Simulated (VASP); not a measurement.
# GaSb in VASP: further runs

GaSb is run at these levels: PBE+D3(BJ); tasks: single point.

All numbers are computed with VASP 6.6.1; they aren't measurements. Logs are shortened: lines on timing, memory, paths and dates and some standing lists are left out, and cuts for length are marked.

### 1 The cell of the first run

The cell holds a slab with vacuum, 2 atoms: a = 4.274 Å, b = 4.274 Å, c = 28.000 Å, α = 90.00°, β = 90.00°, γ = 120.00°.

### 2 Single point, PBE+D3(BJ)

Contents of INCAR:

```
SYSTEM = GaSb
PREC = Accurate ; ENCUT = 400
EDIFF = 1E-6 ; ISMEAR = 0
SIGMA = 0.01 ; LREAL = .False.
LASPH = .True. ; NELM = 120
ALGO = Normal ; ISIF = 2
LWAVE = .False. ; LCHARG = .False.
LDIPOL = .True. ; IDIPOL = 3
DIPOL = 0.5 0.5 0.500 ; GGA = PE
IVDW = 12 ; NBANDS = 16
GGA_COMPAT = .False. ; NELMDL = -8
```

Contents of KPOINTS:

```
regular mesh
0
Gamma
  9 9 1
  0 0 0
```

Contents of POSCAR:

```
GaSb
1.0
    4.2740000000      0.0000000000      0.0000000000
   -2.1370000000      3.7013925758      0.0000000000
    0.0000000000      0.0000000000     28.0000000000
Ga Sb
1 1
Direct
    0.3333333333      0.6666666667      0.5000000000
    0.6666666667      0.3333333333      0.5000000000
```

Potentials or basis: VASP PAW PBE potentials, release 64 (Ga_d, Sb).

Run with:

```sh
$ cat potpaw_PBE.64/Ga_d/POTCAR potpaw_PBE.64/Sb/POTCAR > POTCAR
$ mpirun -np 1 vasp_std > vasp.out
```

OUTCAR:

```text
SYSTEM = GaSb
   PREC = Accurate
   ENCUT = 400
   EDIFF = 1E-6
   ISMEAR = 0
   LREAL = .False.
   LASPH = .True.
   NELM = 120
   ISIF = 2
   GGA = PE
   IVDW = 12
   NELMDL = -8
 IVDW          = 12

 ion  position               nearest neighbor table
   1  0.333  0.667  0.500-   2 2.47   2 2.47   2 2.47
   2  0.667  0.333  0.500-   1 2.47   1 2.47   1 2.47

  LATTYP: Found a hexagonal cell.
 ALAT       =     4.2740000000
 C/A-ratio  =     6.5512400562

  Lattice vectors:

 A1 = (   4.2740000000,   0.0000000000,   0.0000000000)
 A2 = (  -2.1370000000,   3.7013925758,   0.0000000000)
 A3 = (   0.0000000000,   0.0000000000,  28.0000000000)

Analysis of symmetry for initial positions (statically):
=====================================================================
 Subroutine PRICEL returns:
 Original cell was already a primitive cell.

 Routine SETGRP: Setting up the symmetry group for a
 hexagonal supercell.

 Subroutine GETGRP returns: Found 12 space group operations
 (whereof 12 operations were pure point group operations)
 out of a pool of 24 trial point group operations.

The static configuration has the point symmetry D_3h.

Analysis of symmetry for dynamics (positions and initial velocities):
=====================================================================
 Subroutine PRICEL returns:
 Original cell was already a primitive cell.

 Routine SETGRP: Setting up the symmetry group for a
 hexagonal supercell.

 Subroutine GETGRP returns: Found 12 space group operations
 (whereof 12 operations were pure point group operations)
 out of a pool of 24 trial point group operations.

The dynamic configuration has the point symmetry D_3h.

 Subroutine INISYM returns: Found 12 space group operations
 (whereof 12 operations are pure point group operations),
 and found     1 'primitive' translations

----------------------------------------------------------------------------------------

                                     Primitive cell

  volume of cell :     442.9531

  direct lattice vectors                    reciprocal lattice vectors
     4.274000000  0.000000000  0.000000000     0.233972859  0.135084293  0.000000000
    -2.137000000  3.701392576  0.000000000     0.000000000  0.270168586  0.000000000
     0.000000000  0.000000000 28.000000000     0.000000000  0.000000000  0.035714286

  length of vectors
     4.274000000  4.274000000 28.000000000     0.270168586  0.270168586  0.035714286

  position of ions in fractional coordinates (direct lattice)
     0.333333333  0.666666667  0.500000000
     0.666666667  0.333333333  0.500000000

  ion indices of the primitive-cell ions
   primitive index   ion index
                 1           1
                 2           2

----------------------------------------------------------------------------------------

 KPOINTS: regular mesh

Automatic generation of k-mesh.
 Grid dimensions read from file:
 generate k-points for:    9    9    1

 Generating k-lattice:

  Cartesian coordinates                     Fractional coordinates (reciprocal lattice)
     0.025996984  0.015009366  0.000000000     0.111111111  0.000000000  0.000000000
     0.000000000  0.030018732  0.000000000     0.000000000  0.111111111  0.000000000
     0.000000000  0.000000000  0.035714286     0.000000000  0.000000000  1.000000000

  Length of vectors
     0.030018732  0.030018732  0.035714286

  Shift w.r.t. Gamma in fractional coordinates (k-lattice)
     0.000000000  0.000000000  0.000000000

 Subroutine IBZKPT returns following result:
 ===========================================

 Found     12 irreducible k-points:

 Following reciprocal coordinates:
            Coordinates               Weight
  0.000000  0.000000  0.000000      1.000000
  0.111111  0.000000  0.000000      6.000000
  0.222222 -0.000000  0.000000      6.000000
  0.333333 -0.000000  0.000000      6.000000
  0.444444 -0.000000  0.000000      6.000000
  0.111111  0.111111  0.000000      6.000000
  0.222222  0.111111  0.000000     12.000000
  0.333333  0.111111  0.000000     12.000000
  0.444444  0.111111  0.000000      6.000000
  0.222222  0.222222  0.000000      6.000000
  0.333333  0.222222  0.000000     12.000000
  0.333333  0.333333  0.000000      2.000000
   k-points           NKPTS =     12   k-points in BZ     NKDIM =     12   number of bands    NBANDS=     16
   number of dos      NEDOS =    301   number of ions     NIONS =      2
   total plane-waves  NPLWV = 150528
   dimension x,y,z NGX =    28 NGY =   28 NGZ =  192
   dimension x,y,z NGXF=    56 NGYF=   56 NGZF=  384
   ions per type =               1   1
   NGX,Y,Z   is equivalent  to a cutoff of  10.89, 10.89, 11.40 a.u.
   NGXF,Y,Z  is equivalent  to a cutoff of  21.78, 21.78, 22.80 a.u.
 SYSTEM =  GaSb
   PREC   = accura    normal or accurate (medium, high low for compatibility)
   ISTART =      0    job   : 0-new  1-cont  2-samecut
   ICHARG =      2    charge: 1-file 2-atom 10-const
   ISPIN  =      1    spin polarized calculation?
   LNONCOLLINEAR =      F non collinear calculations
   LSORBIT =      F    spin-orbit coupling
   LASPH  =      T    aspherical Exc in radial PAW
   ENCUT  =  400.0 eV  29.40 Ry    5.42 a.u.   6.97  6.97 45.66*2*pi/ulx,y,z
   NELM   =    120;   NELMIN=  2; NELMDL= -8     # of ELM steps
   EDIFF  = 0.1E-05   stopping-criterion for ELM
   LREAL  =      F    real-space projection
   EDIFFG = 0.1E-04   stopping-criterion for IOM
   NSW    =      0    number of steps for IOM
   IBRION =     -1    ionic relax: 0-MD 1-quasi-New 2-CG
   NFREE  =      0    steps in history (QN), initial steepest desc. (CG)
   ISIF   =      2    stress and relaxation
   ISYM   =      2    0-nonsym 1-usesym 2-fastsym
   POTIM  = 0.5000    time-step for ionic-motion
   TEBEG  =    0.0;   TEEND  =   0.0 temperature during run
   PSTRESS=    0.0 pullay stress
   NELECT =      18.0000    total number of electrons
   NUPDOWN=      -1.0000    fix difference up-down
   EMIN   =  10.00;   EMAX   =-10.00  energy-range for DOS
   EFERMI =   0.00;   METHOD = LEGACY
   ISMEAR =     0;   SIGMA  =   0.01  broadening in eV -4-tet -1-fermi 0-gaus
   EFERMI_NEDOS =   21; number of points for ismear=-14 and -15
   IALGO  =     38    algorithm
   IMIX   =      4    mixing-type and parameters
     AMIX     =   0.40;   BMIX     =  1.00
     AMIX_MAG =   1.60;   BMIX_MAG =  1.00
  volume/ion in A,a.u.               =     221.48      1494.60
  Fermi-wavevector in a.u.,A,eV,Ry     =   0.562833  1.063601  4.310071  0.316781
  Thomas-Fermi vector in A             =   1.599719
   LORBIT       =      0    0 simple, 1 ext, 2 COOP (PROOUT), +10 PAW based schemes
   GGA     = PE    functional components
   LHFCALC =     F    Hartree Fock is set to
   AEXX    =    0.0000 exact exchange contribution
   IVDW    =    12    specifies the selected vdW correction
   LEPSILON=     F    determine dielectric tensor
   LRPA    =     F    only Hartree local field effects (RPA)
 non-spin polarized calculation
 Gauss-broadening in eV      SIGMA  =   0.01
  energy-cutoff  :      400.00
  volume of cell :      442.95
 maximum number of plane-waves:      8093
 NGX is ok and might be reduce to    28
   NGX = 13   NGY = 13   NGZ = 91

 number of electron      18.0000013 magnetization

 dipolmoment           0.000000      0.000000      0.000000 electrons x Angstroem

 Free energy of the ion-electron system (eV)
  ---------------------------------------------------
  ext. energy  EPLUGINS =         0.00000000
  ---------------------------------------------------
  free energy    TOTEN  =        -6.29263042 eV

  energy without entropy =       -6.29263042  energy(sigma->0) =       -6.29263042

 E-fermi :  -3.6016     XC(G=0):  -1.5991

 val. band max:       -3.6792848986   @ k =   0.3333   0.3333   0.0000
 cond. band min:      -3.5309571695   @ k =   0.0000   0.0000   0.0000
 fundamental gap:      0.1483277291
 Fermi energy:        -3.6016378058

 k-point     1 :       0.0000    0.0000    0.0000
  band No.  band energies     occupation
      1     -18.9407      2.00000
      2     -18.9069      2.00000
      3     -18.9069      2.00000
      4     -18.8366      2.00000
      5     -18.8366      2.00000
      6     -14.5010      2.00000
[... 8 lines left out ...]
     15       1.2531      0.00000
     16       1.6772      0.00000

 k-point     2 :       0.1111    0.0000    0.0000
  band No.  band energies     occupation
      1     -18.9400      2.00000
      2     -18.9045      2.00000
      3     -18.9029      2.00000
      4     -18.8378      2.00000
      5     -18.8367      2.00000
      6     -14.3848      2.00000
[... 8 lines left out ...]
     15       1.3889      0.00000
     16       1.7456      0.00000

 k-point     3 :       0.2222   -0.0000    0.0000
  band No.  band energies     occupation
      1     -18.9405      2.00000
      2     -18.8966      2.00000
      3     -18.8924      2.00000
      4     -18.8407      2.00000
      5     -18.8369      2.00000
      6     -14.0439      2.00000
[... 8 lines left out ...]
     15       1.7956      0.00000
     16       1.9235      0.00000

 k-point     4 :       0.3333   -0.0000    0.0000
  band No.  band energies     occupation
      1     -18.9431      2.00000
      2     -18.8861      2.00000
      3     -18.8804      2.00000
      4     -18.8439      2.00000
      5     -18.8370      2.00000
      6     -13.5185      2.00000
[... 8 lines left out ...]
     15       2.8781      0.00000
     16       3.0540      0.00000

 k-point     5 :       0.4444   -0.0000    0.0000
  band No.  band energies     occupation
      1     -18.9453      2.00000
      2     -18.8788      2.00000
      3     -18.8724      2.00000
      4     -18.8461      2.00000
      5     -18.8371      2.00000
      6     -12.9881      2.00000
[... 8 lines left out ...]
     15       3.4227      0.00000
     16       3.6180      0.00000

 k-point     6 :       0.1111    0.1111    0.0000
  band No.  band energies     occupation
      1     -18.9397      2.00000
      2     -18.9012      2.00000
      3     -18.8940      2.00000
      4     -18.8398      2.00000
      5     -18.8369      2.00000
      6     -14.1559      2.00000
[... 8 lines left out ...]
     15       1.6599      0.00000
     16       1.9164      0.00000

 k-point     7 :       0.2222    0.1111    0.0000
  band No.  band energies     occupation
      1     -18.9406      2.00000
      2     -18.8941      2.00000
      3     -18.8814      2.00000
      4     -18.8426      2.00000
      5     -18.8372      2.00000
      6     -13.7175      2.00000
[... 8 lines left out ...]
     15       2.2014      0.00000
     16       2.6004      0.00000

 k-point     8 :       0.3333    0.1111    0.0000
  band No.  band energies     occupation
      1     -18.9424      2.00000
      2     -18.8855      2.00000
      3     -18.8716      2.00000
      4     -18.8452      2.00000
      5     -18.8375      2.00000
      6     -13.1550      2.00000
[... 8 lines left out ...]
     15       3.0126      0.00000
     16       3.0555      0.00000

 k-point     9 :       0.4444    0.1111    0.0000
  band No.  band energies     occupation
      1     -18.9433      2.00000
      2     -18.8816      2.00000
      3     -18.8682      2.00000
      4     -18.8462      2.00000
      5     -18.8376      2.00000
      6     -12.8183      2.00000
[... 8 lines left out ...]
     15       3.7651      0.00000
     16       4.0407      0.00000

 k-point    10 :       0.2222    0.2222    0.0000
  band No.  band energies     occupation
      1     -18.9395      2.00000
      2     -18.8905      2.00000
      3     -18.8708      2.00000
      4     -18.8446      2.00000
      5     -18.8379      2.00000
      6     -13.2221      2.00000
[... 8 lines left out ...]
     15       2.8272      0.00000
     16       2.8775      0.00000

 k-point    11 :       0.3333    0.2222    0.0000
  band No.  band energies     occupation
      1     -18.9390      2.00000
      2     -18.8862      2.00000
      3     -18.8657      2.00000
      4     -18.8457      2.00000
      5     -18.8385      2.00000
      6     -12.7335      2.00000
[... 8 lines left out ...]
     15       3.6260      0.00000
     16       3.7899      0.00000

 k-point    12 :       0.3333    0.3333    0.0000
  band No.  band energies     occupation
      1     -18.9370      2.00000
      2     -18.8863      2.00000
      3     -18.8641      2.00000
      4     -18.8458      2.00000
      5     -18.8390      2.00000
      6     -12.5157      2.00000
[... 8 lines left out ...]
     15       3.3584      0.00000
     16       3.5980      0.00000

------------------------ aborting loop because EDIFF is reached ----------------------------------------

 vacuum level on the upper side and lower side of the slab       (xc-potential included)        -0.007        -0.007

 Edisp (eV)   -0.29646

 E8    (eV) :    -0.1484

  FORCE on cell =-STRESS in cart. coord.  units (eV):
  Direction    XX          YY          ZZ          XY          YZ          ZX
  --------------------------------------------------------------------------------------
  -------------------------------------------------------------------------------------
  Total       2.68602     2.68602    -0.05772    -0.00000     0.00000     0.00000
  in kB       9.71544     9.71544    -0.20876    -0.00000     0.00000     0.00000
  external pressure =        6.41 kB  Pullay stress =        0.00 kB

 VOLUME and BASIS-vectors are now :
 -----------------------------------------------------------------------------
  energy-cutoff  :      400.00
  volume of cell :      442.95
      direct lattice vectors                 reciprocal lattice vectors
     4.274000000  0.000000000  0.000000000     0.233972859  0.135084293  0.000000000
    -2.137000000  3.701392576  0.000000000     0.000000000  0.270168586  0.000000000
     0.000000000  0.000000000 28.000000000     0.000000000  0.000000000  0.035714286

 POSITION                                       TOTAL-FORCE (eV/Angst)
 -----------------------------------------------------------------------------------
     -0.00000      2.46760     14.00000         0.000000     -0.000000      0.000000
      2.13700      1.23380     14.00000        -0.000000      0.000000      0.000000
 -----------------------------------------------------------------------------------
    total drift:                                0.000004     -0.000002     -0.000000

  FREE ENERGIE OF THE ION-ELECTRON SYSTEM (eV)
  ---------------------------------------------------
  free  energy   TOTEN  =        -6.5890938630 eV

  energy  without entropy=       -6.5890938630  energy(sigma->0) =       -6.58909386

 vacuum level on the upper side and lower side of the slab         1.212         1.212
```

Wall time 2.6 min (1 thread of Intel Xeon 8259CL, shared host); peak memory 0.38 GiB.

What came out:

- Free energy: -6.5891 eV
- Band gap on the k mesh: 0.15 eV (least direct gap 0.93 eV)
- Dispersion energy per atom: -0.148 eV

Caveat: spin-orbit coupling is left out, which moves the levels of the heavy elements.

### 3 Single point, PBE+D3(BJ)

This run uses another cell than the first one.

Contents of INCAR:

```
ALGO = Normal ; DIPOL = 0.5 0.5 0.500
EDIFF = 1E-6 ; ENCUT = 400
GGA = PE ; GGA_COMPAT = False
IDIPOL = 3 ; ISIF = 2
ISMEAR = 0 ; IVDW = 12
LASPH = True ; LCHARG = True
LDIPOL = True ; LELF = True
LREAL = False ; LVACPOTAV = True
LVHAR = True ; LWAVE = False
NBANDS = 16 ; NELM = 120
NELMDL = -8 ; PREC = Accurate
SIGMA = 0.01
```

Contents of KPOINTS:

```
k-points
0
Gamma
  9 9 1
```

Contents of POSCAR:

```
GaSb
1.0
    4.3580000000      0.0000000000      0.0000000000
   -2.1790000000      3.7741387097      0.0000000000
    0.0000000000      0.0000000000     28.0000000000
Ga Sb
1 1
Direct
    0.3333333333      0.6666666667      0.5000000000
    0.6666666667      0.3333333333      0.5000000000
```

Potentials or basis: VASP PAW PBE potentials, release 64 (Ga_d, Sb).

Run with:

```sh
$ cat potpaw_PBE.64/Ga_d/POTCAR potpaw_PBE.64/Sb/POTCAR > POTCAR
$ mpirun -np 1 vasp_std > vasp.out
```

Run time: 2.7 min. Hardware: 1 thread of Intel Xeon 8259CL, shared host; peak memory 0.4 GiB.

The run converged. Its results:

* Free energy: -6.6698 eV
* Band gap on the k mesh: zero (bands 9 and 10 overlap by 0.30 eV)
* Dispersion energy per atom: -0.142 eV
* Work function of the upper face: 4.91 eV
* Work function of the lower face: 4.91 eV

Levels at points of the mesh, in eV from the Fermi level:
| k point | band 6 | band 7 | band 8 | band 9 | band 10 | band 11 | band 12 | band 13 |
| --- | --- | --- | --- | --- | --- | --- | --- | --- |
| (0.00, 0.00, 0.00) | -10.59 | -2.03 | -0.85 | -0.85 | -0.30 | 3.70 | 3.73 | 3.73 |

Caveat: spin-orbit coupling is left out, which moves the levels of the heavy elements.
